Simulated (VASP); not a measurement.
# AlHF2 (P-3m1) in VASP: a series of runs

AlHF2 is run at these levels: PBE, LDA; tasks: single point, relaxation of cell and atoms.

Program: VASP 6.6.1. These are calculated values, not measurements. Logs are shortened: lines on timing, memory, paths and dates and some standing lists are left out, and cuts for length are marked.

### Step 1. The cell of the first run

It takes space group P-3m1 (No. 164, trigonal). Conventional cell: a = 3.004 Å, b = 3.004 Å, c = 5.349 Å, α = 90.00°, β = 90.00°, γ = 120.00°. Al (site symmetry -3m) has 6 F at 2.18 Å and 2 H at 2.67 Å and 6 Al at 3.00 Å within 3.1 Å. H (site symmetry -3m) has 6 F at 2.20 Å and 2 Al at 2.67 Å and 6 H at 3.00 Å within 3.1 Å. F (site symmetry 3m) has 3 Al at 2.18 Å and 3 H at 2.20 Å and 12 F at 3.00 to 3.20 Å within 3.3 Å.

The cell was generated, and may not be a known phase.

### Step 2. Single point, PBE

The input, INCAR:

```
ALGO = Normal
EDIFF = 1E-6
ENCUT = 600
GGA = PE
GGA_COMPAT = False
ISIF = 2
ISMEAR = 0
LASPH = True
LCHARG = False
LREAL = False
LWAVE = False
NBANDS = 17
NELM = 120
PREC = Accurate
SIGMA = 0.1
```

The input, KPOINTS:

```
k-points
0
Gamma
  6 6 4
```

The input, POSCAR:

```
AlHF2
1.0
    3.0037937200      0.0000000000      0.0000000000
   -1.5018968600      2.6013616700      0.0000000000
    0.0000000000      0.0000000000      5.3491229100
Al H F
1 1 2
Direct
    0.0000000000      0.0000000000      0.0000000000
    0.0000000000      0.0000000000      0.5000000000
    0.3333333300      0.6666666700      0.2483033800
    0.6666666700      0.3333333300      0.7516966200
```

Potentials or basis: VASP PAW PBE potentials, release 64 (Al, H, F).

Started as:

```console
$ cat potpaw_PBE.64/Al/POTCAR potpaw_PBE.64/H/POTCAR potpaw_PBE.64/F/POTCAR > POTCAR
$ mpirun -np 1 vasp_std > vasp.out
```

OUTCAR:

```text
EDIFF = 1E-6
   ENCUT = 600
   GGA = PE
   ISIF = 2
   ISMEAR = 0
   LASPH = True
   LREAL = False
   NELM = 120
   PREC = Accurate

 ion  position               nearest neighbor table
   1  0.000  0.000  0.000-   3 2.18   4 2.18   4 2.18   3 2.18   4 2.18   3 2.18
   2  0.000  0.000  0.500-
   3  0.333  0.667  0.248-   1 2.18   1 2.18   1 2.18
   4  0.667  0.333  0.752-   1 2.18   1 2.18   1 2.18

  LATTYP: Found a hexagonal cell.
 ALAT       =     3.0037937200
 C/A-ratio  =     1.7807890317

  Lattice vectors:

 A1 = (   3.0037937200,   0.0000000000,   0.0000000000)
 A2 = (  -1.5018968600,   2.6013616700,   0.0000000000)
 A3 = (   0.0000000000,   0.0000000000,   5.3491229100)

Analysis of symmetry for initial positions (statically):
=====================================================================
 Subroutine PRICEL returns:
 Original cell was already a primitive cell.

 Routine SETGRP: Setting up the symmetry group for a
 hexagonal supercell.

 Subroutine GETGRP returns: Found 12 space group operations
 (whereof 12 operations were pure point group operations)
 out of a pool of 24 trial point group operations.

The static configuration has the point symmetry D_3d.

Analysis of symmetry for dynamics (positions and initial velocities):
=====================================================================
 Subroutine PRICEL returns:
 Original cell was already a primitive cell.

 Routine SETGRP: Setting up the symmetry group for a
 hexagonal supercell.

 Subroutine GETGRP returns: Found 12 space group operations
 (whereof 12 operations were pure point group operations)
 out of a pool of 24 trial point group operations.

The dynamic configuration has the point symmetry D_3d.

 Subroutine INISYM returns: Found 12 space group operations
 (whereof 12 operations are pure point group operations),
 and found     1 'primitive' translations

----------------------------------------------------------------------------------------

                                     Primitive cell

  volume of cell :      41.7978

  direct lattice vectors                    reciprocal lattice vectors
     3.003793720  0.000000000  0.000000000     0.332912341  0.192207030  0.000000000
    -1.501896860  2.601361670  0.000000000     0.000000000  0.384414060  0.000000000
     0.000000000  0.000000000  5.349122910     0.000000000  0.000000000  0.186946536

  length of vectors
     3.003793720  3.003793721  5.349122910     0.384414060  0.384414060  0.186946536

  position of ions in fractional coordinates (direct lattice)
     0.000000000  0.000000000  0.000000000
     0.000000000  0.000000000  0.500000000
     0.333333330  0.666666670  0.248303380
     0.666666670  0.333333330  0.751696620

  ion indices of the primitive-cell ions
   primitive index   ion index
                 1           1
                 2           2
                 3           3
                 4           4

----------------------------------------------------------------------------------------

 KPOINTS: k-points

Automatic generation of k-mesh.
 Grid dimensions read from file:
 generate k-points for:    6    6    4

 Generating k-lattice:

  Cartesian coordinates                     Fractional coordinates (reciprocal lattice)
     0.055485390  0.032034505  0.000000000     0.166666667 -0.000000000  0.000000000
     0.000000000  0.064069010  0.000000000     0.000000000  0.166666667  0.000000000
     0.000000000  0.000000000  0.046736634     0.000000000  0.000000000  0.250000000

  Length of vectors
     0.064069010  0.064069010  0.046736634

  Shift w.r.t. Gamma in fractional coordinates (k-lattice)
     0.000000000  0.000000000  0.000000000

 Subroutine IBZKPT returns following result:
 ===========================================

 Found     24 irreducible k-points:

 Following reciprocal coordinates:
            Coordinates               Weight
  0.000000  0.000000  0.000000      1.000000
  0.166667 -0.000000  0.000000      6.000000
  0.333333 -0.000000  0.000000      6.000000
  0.500000 -0.000000  0.000000      3.000000
  0.166667  0.166667  0.000000      6.000000
  0.333333  0.166667  0.000000     12.000000
[... 16 lines left out ...]
  0.333333  0.166667  0.500000     12.000000
  0.333333  0.333333  0.500000      2.000000
   k-points           NKPTS =     24   k-points in BZ     NKDIM =     24   number of bands    NBANDS=     17
   number of dos      NEDOS =    301   number of ions     NIONS =      4
   total plane-waves  NPLWV =  27648
   dimension x,y,z NGX =    24 NGY =   24 NGZ =   48
   dimension x,y,z NGXF=    48 NGYF=   48 NGZF=   96
   ions per type =               1   1   2
   NGX,Y,Z   is equivalent  to a cutoff of  13.28, 13.28, 14.92 a.u.
   NGXF,Y,Z  is equivalent  to a cutoff of  26.57, 26.57, 29.84 a.u.
 SYSTEM =  unknown system
   PREC   = accura    normal or accurate (medium, high low for compatibility)
   ISTART =      0    job   : 0-new  1-cont  2-samecut
   ICHARG =      2    charge: 1-file 2-atom 10-const
   ISPIN  =      1    spin polarized calculation?
   LNONCOLLINEAR =      F non collinear calculations
   LSORBIT =      F    spin-orbit coupling
   LASPH  =      T    aspherical Exc in radial PAW
   ENCUT  =  600.0 eV  44.10 Ry    6.64 a.u.   6.00  6.00 10.68*2*pi/ulx,y,z
   NELM   =    120;   NELMIN=  2; NELMDL= -5     # of ELM steps
   EDIFF  = 0.1E-05   stopping-criterion for ELM
   LREAL  =      F    real-space projection
   EDIFFG = 0.1E-04   stopping-criterion for IOM
   NSW    =      0    number of steps for IOM
   IBRION =     -1    ionic relax: 0-MD 1-quasi-New 2-CG
   NFREE  =      0    steps in history (QN), initial steepest desc. (CG)
   ISIF   =      2    stress and relaxation
   ISYM   =      2    0-nonsym 1-usesym 2-fastsym
   POTIM  = 0.5000    time-step for ionic-motion
   TEBEG  =    0.0;   TEEND  =   0.0 temperature during run
   PSTRESS=    0.0 pullay stress
   NELECT =      18.0000    total number of electrons
   NUPDOWN=      -1.0000    fix difference up-down
   EMIN   =  10.00;   EMAX   =-10.00  energy-range for DOS
   EFERMI =   0.00;   METHOD = LEGACY
   ISMEAR =     0;   SIGMA  =   0.10  broadening in eV -4-tet -1-fermi 0-gaus
   EFERMI_NEDOS =   21; number of points for ismear=-14 and -15
   IALGO  =     38    algorithm
   IMIX   =      4    mixing-type and parameters
     AMIX     =   0.40;   BMIX     =  1.00
     AMIX_MAG =   1.60;   BMIX_MAG =  1.00
  volume/ion in A,a.u.               =      10.45        70.52
  Fermi-wavevector in a.u.,A,eV,Ry     =   1.236273  2.336218 20.794763  1.528372
  Thomas-Fermi vector in A             =   2.370889
   LORBIT       =      0    0 simple, 1 ext, 2 COOP (PROOUT), +10 PAW based schemes
   GGA     = PE    functional components
   LHFCALC =     F    Hartree Fock is set to
   AEXX    =    0.0000 exact exchange contribution
   IVDW    =     0    specifies the selected vdW correction
   LEPSILON=     F    determine dielectric tensor
   LRPA    =     F    only Hartree local field effects (RPA)
 non-spin polarized calculation
 Gauss-broadening in eV      SIGMA  =   0.10
  energy-cutoff  :      600.00
  volume of cell :       41.80
 maximum number of plane-waves:      1416
   NGX = 11   NGY = 11   NGZ = 21

 number of electron      18.0000014 magnetization

 Free energy of the ion-electron system (eV)
  ---------------------------------------------------
  ext. energy  EPLUGINS =         0.00000000
  ---------------------------------------------------
  free energy    TOTEN  =       -13.84600672 eV

  energy without entropy =      -13.83129660  energy(sigma->0) =      -13.83865166

 E-fermi :   4.6193     XC(G=0):  -9.7700

 val. band max:        4.6078503325   @ k =   0.0000   0.1667   0.2500
 cond. band min:       4.6663598465   @ k =   0.3333   0.1667   0.0000
 fundamental gap:      0.0585095140
 Fermi energy:         4.6193084847

 k-point     1 :       0.0000    0.0000    0.0000
  band No.  band energies     occupation
      1     -21.4439      2.00000
      2     -21.0577      2.00000
      3      -5.3506      2.00000
      4      -1.9685      2.00000
      5      -1.9021      2.00000
      6      -1.9021      2.00000
[... 9 lines left out ...]
     16      16.0597      0.00000
     17      19.7613      0.00000

 k-point     2 :       0.1667   -0.0000    0.0000
  band No.  band energies     occupation
      1     -21.3380      2.00000
      2     -21.0028      2.00000
      3      -5.0785      2.00000
      4      -2.7224      2.00000
      5      -2.4220      2.00000
      6      -2.0505      2.00000
[... 9 lines left out ...]
     16      17.8771      0.00000
     17      17.9040      0.00000

 k-point     3 :       0.3333   -0.0000    0.0000
  band No.  band energies     occupation
      1     -21.1064      2.00000
      2     -20.9021      2.00000
      3      -4.6492      2.00000
      4      -3.7337      2.00000
      5      -3.1714      2.00000
      6      -2.3113      2.00000
[... 9 lines left out ...]
     16      17.5915      0.00000
     17      20.4775      0.00000

 k-point     4 :       0.5000   -0.0000    0.0000
  band No.  band energies     occupation
      1     -20.9641      2.00000
      2     -20.8729      2.00000
      3      -4.7481      2.00000
      4      -4.0331      2.00000
      5      -3.0131      2.00000
      6      -2.4360      2.00000
[... 9 lines left out ...]
     16      17.6870      0.00000
     17      21.3577      0.00000
[... 343 lines left out ...]
      1     -21.1123      2.00000
      2     -20.9832      2.00000
      3      -4.6867      2.00000
      4      -3.5675      2.00000
      5      -2.6659      2.00000
      6      -2.4087      2.00000
[... 9 lines left out ...]
     16      17.1658      0.00000
     17      17.6084      0.00000

 k-point    23 :       0.3333    0.1667    0.5000
  band No.  band energies     occupation
      1     -20.9468      2.00000
      2     -20.8912      2.00000
      3      -4.5162      2.00000
      4      -4.0958      2.00000
      5      -2.9515      2.00000
      6      -2.7748      2.00000
[... 9 lines left out ...]
     16      16.3899      0.00000
     17      17.9712      0.00000

 k-point    24 :       0.3333    0.3333    0.5000
  band No.  band energies     occupation
      1     -20.8759      2.00000
      2     -20.8759      2.00000
      3      -3.9565      2.00000
      4      -3.7400      2.00000
      5      -3.7400      2.00000
      6      -3.4810      2.00000
[... 9 lines left out ...]
     16      16.1084      0.00000
     17      18.8653      0.00000

------------------------ aborting loop because EDIFF is reached ----------------------------------------

  FORCE on cell =-STRESS in cart. coord.  units (eV):
  Direction    XX          YY          ZZ          XY          YZ          ZX
  --------------------------------------------------------------------------------------
  -------------------------------------------------------------------------------------
  Total        1.1045283      1.1045283     -3.5737269     -0.0000000      0.0000000     -0.0000000
  in kB       42.3383571     42.3383571   -136.9867401     -0.0000000      0.0000000     -0.0000000
  external PRESSURE =     -17.4366753 kB  Pullay stress =       0.0000000 kB

 VOLUME and BASIS-vectors are now :
 -----------------------------------------------------------------------------
  energy-cutoff  :      600.00
  volume of cell :       41.80
      direct lattice vectors                 reciprocal lattice vectors
     3.003793720  0.000000000  0.000000000     0.332912341  0.192207030  0.000000000
    -1.501896860  2.601361670  0.000000000     0.000000000  0.384414060  0.000000000
     0.000000000  0.000000000  5.349122910     0.000000000  0.000000000  0.186946536

 POSITION                                       TOTAL-FORCE (eV/Angst)
 -----------------------------------------------------------------------------------
      0.00000      0.00000      0.00000         0.000000      0.000000      0.000000
      0.00000      0.00000      2.67456         0.000000      0.000000      0.000000
     -0.00000      1.73424      1.32821        -0.000000     -0.000000     -1.886646
      1.50190      0.86712      4.02092         0.000000      0.000000      1.886646
 -----------------------------------------------------------------------------------
    total drift:                                0.000000      0.000000     -0.000000

  FREE ENERGIE OF THE ION-ELECTRON SYSTEM (eV)
  ---------------------------------------------------
  free  energy   TOTEN  =       -13.8460067151 eV

  energy  without entropy=      -13.8312966034  energy(sigma->0) =      -13.83865166
```

Wall time 16 s (1 thread of Intel Xeon 8259CL, shared host); peak memory 0.17 GiB.

Results:

| Property | Result |
| --- | --- |
| Free energy | -13.8460 eV |
| Pressure | -1.7 GPa |
| Largest force | 1.887 eV/Å |
| Band gap on the k mesh | zero (bands 9 and 10 overlap by 1.95 eV) |

Forces on the atoms (eV/Å):
```
Al   0.000  0.000  0.000
H    0.000  0.000  0.000
F    0.000  0.000 -1.887
F    0.000  0.000  1.887
```

Levels at points of the mesh, in eV from the Fermi level:
| k point | band 7 | band 8 | band 9 | band 10 | band 11 | band 12 |
| --- | --- | --- | --- | --- | --- | --- |
| (0.00, 0.00, 0.00) | -6.33 | -6.33 | -4.18 | 0.97 | 2.36 | 9.64 |
| (0.50, 0.00, 0.00) | -7.05 | -6.63 | 0.06 | 0.90 | 1.15 | 6.30 |
| (0.00, 0.00, 0.50) | -6.37 | -6.37 | -2.11 | -1.61 | 4.71 | 7.72 |
| (0.50, 0.00, 0.50) | -6.94 | -6.73 | -0.55 | 0.71 | 1.99 | 5.90 |

Caveat: the k points lie up to 0.40 Å⁻¹ apart, too coarse for converged energies and pressures of a metal; forces of over 1 eV/Å act on the atoms, so gaps and moduli don't describe the material at rest.

### Step 3. Single point, PBE

This run uses another cell than the first one, of 8.97 Å³/atom.

The input, INCAR:

```
SYSTEM = AlHF2
PREC = Accurate
ENCUT = 600
EDIFF = 1E-6
ISMEAR = 0
SIGMA = 0.1
LREAL = .FALSE.
LASPH = .TRUE.
NELM = 120
ALGO = Normal
ISIF = 2
LWAVE = .FALSE.
LCHARG = .TRUE.
GGA = PE
LELF = .TRUE.
LVHAR = .TRUE.
NBANDS = 17
GGA_COMPAT = .FALSE.
```

The input, KPOINTS:

```
Automatic mesh
0
G
  6 6 6
  0 0 0
```

The input, POSCAR:

```
AlHF2
1.0
    3.5122226394      0.0000000000      0.0000000000
   -1.7561113197      3.0416740294      0.0000000000
    0.0000000000      0.0000000000      3.3581789499
Al H F
1 1 2
Direct
    0.0000000000      0.0000000000      0.0000000000
    0.0000000000      0.0000000000      0.5000000000
    0.3333333333      0.6666666667      0.1482008208
    0.6666666667      0.3333333333      0.8517991792
```

Potentials or basis: VASP PAW PBE potentials, release 64 (Al, H, F).

Started as:

```console
$ cat potpaw_PBE.64/Al/POTCAR potpaw_PBE.64/H/POTCAR potpaw_PBE.64/F/POTCAR > POTCAR
$ mpirun -np 1 vasp_std > vasp.out
```

Run time: 21 s. Hardware: 1 thread of Intel Xeon 8259CL, shared host; peak memory 0.16 GiB.

The run converged. Its results:

```yaml
Free_energy: -18.4513 eV
Pressure: -0.4 GPa
Largest_force: 0.004 eV/Å
Band_gap_on_the_k_mesh: 3.61 eV (least direct gap 3.69 eV)
```

Forces in eV/Å, atoms in the order of the input:
```
Al   0.000  0.000  0.000
H    0.000  0.000  0.000
F    0.000  0.000 -0.004
F    0.000  0.000  0.004
```

Stress tensor (GPa, compression positive):
```
-0.26  0.00  0.00
 0.00 -0.26  0.00
 0.00  0.00 -0.57
```

Levels at points of the mesh, in eV from the valence-band top:
```csv
k point,band 5,band 6,band 7,band 8,band 9,band 10,band 11,band 12,band 13,band 14
"(0.00, 0.00, 0.00)",-3.85,-3.04,-3.04,-2.73,-2.56,8.80,9.96,10.58,10.58,14.28
"(0.50, 0.00, 0.00)",-3.98,-2.84,-2.24,-2.13,-0.31,7.65,9.75,10.64,11.95,12.76
"(0.00, 0.00, 0.50)",-4.58,-3.11,-3.02,-3.02,-0.08,3.61,11.55,11.55,12.85,12.85
"(0.50, 0.00, 0.50)",-5.25,-2.92,-2.49,-2.09,-0.68,5.88,10.31,11.09,12.42,13.70
```

A k mesh can miss the band edges.

### Step 4. Single point, LDA

This run uses another cell than the first one, of 8.97 Å³/atom.

The input, INCAR:

```
SYSTEM = AlHF2
PREC = Accurate
ENCUT = 600
EDIFF = 1E-6
ISMEAR = 0
SIGMA = 0.02
LREAL = .FALSE.
LASPH = .TRUE.
NELM = 120
ALGO = Normal
ISIF = 2
LWAVE = .FALSE.
LCHARG = .FALSE.
NBANDS = 17
GGA_COMPAT = .FALSE.
```

The input, KPOINTS:

```
Automatic mesh
0
G
  6 6 8
  0 0 0
```

The input, POSCAR:

```
AlHF2
1.0
    3.5125754208      0.0000000000      0.0000000000
   -1.7562877104      3.0419795472      0.0000000000
    0.0000000000      0.0000000000      3.3584665887
Al H F
1 1 2
Direct
    0.0000000000      0.0000000000      0.0000000000
    0.0000000000      0.0000000000      0.5000000000
    0.3333333333      0.6666666667      0.1481018739
    0.6666666667      0.3333333333      0.8518981261
```

Potentials or basis: VASP PAW LDA potentials, release 64 (Al, H, F).

Started as:

```console
$ cat potpaw_LDA.64/Al/POTCAR potpaw_LDA.64/H/POTCAR potpaw_LDA.64/F/POTCAR > POTCAR
$ mpirun -np 1 vasp_std > vasp.out
```

Wall time 22 s (1 thread of Intel Xeon 8259CL, shared host); peak memory 0.15 GiB.

The run converged. Its results:

* Free energy: -20.4350 eV
* Pressure: -8.2 GPa
* Largest force: 0.218 eV/Å
* Band gap on the k mesh: 3.37 eV (least direct gap 3.41 eV)

Forces in eV/Å, atoms in the order of the input:
```
Al   0.000  0.000  0.000
H    0.000  0.000  0.000
F    0.000  0.000 -0.218
F    0.000  0.000  0.218
```

Stress tensor (GPa, compression positive):
```
-9.64  0.00  0.00
 0.00 -9.64  0.00
 0.00  0.00 -5.20
```

Levels at points of the mesh, in eV from the valence-band top:
| k point | band 6 | band 7 | band 8 | band 9 | band 10 | band 11 | band 12 | band 13 |
| --- | --- | --- | --- | --- | --- | --- | --- | --- |
| (0.00, 0.00, 0.00) | -3.20 | -3.20 | -2.80 | -2.72 | 8.47 | 9.84 | 10.19 | 10.19 |
| (0.50, 0.00, 0.00) | -2.97 | -2.38 | -2.28 | -0.30 | 7.26 | 9.46 | 10.25 | 11.58 |
| (0.00, 0.00, 0.50) | -3.26 | -3.19 | -3.19 | -0.04 | 3.37 | 11.10 | 11.10 | 12.47 |
| (0.50, 0.00, 0.50) | -3.10 | -2.65 | -2.19 | -0.68 | 5.61 | 9.88 | 10.71 | 12.01 |

Caveat: the cell stands under tension.

(Continued in part 2 of 2.)

The gap in the log of VASP goes by the Fermi energy; the results here count the filled bands.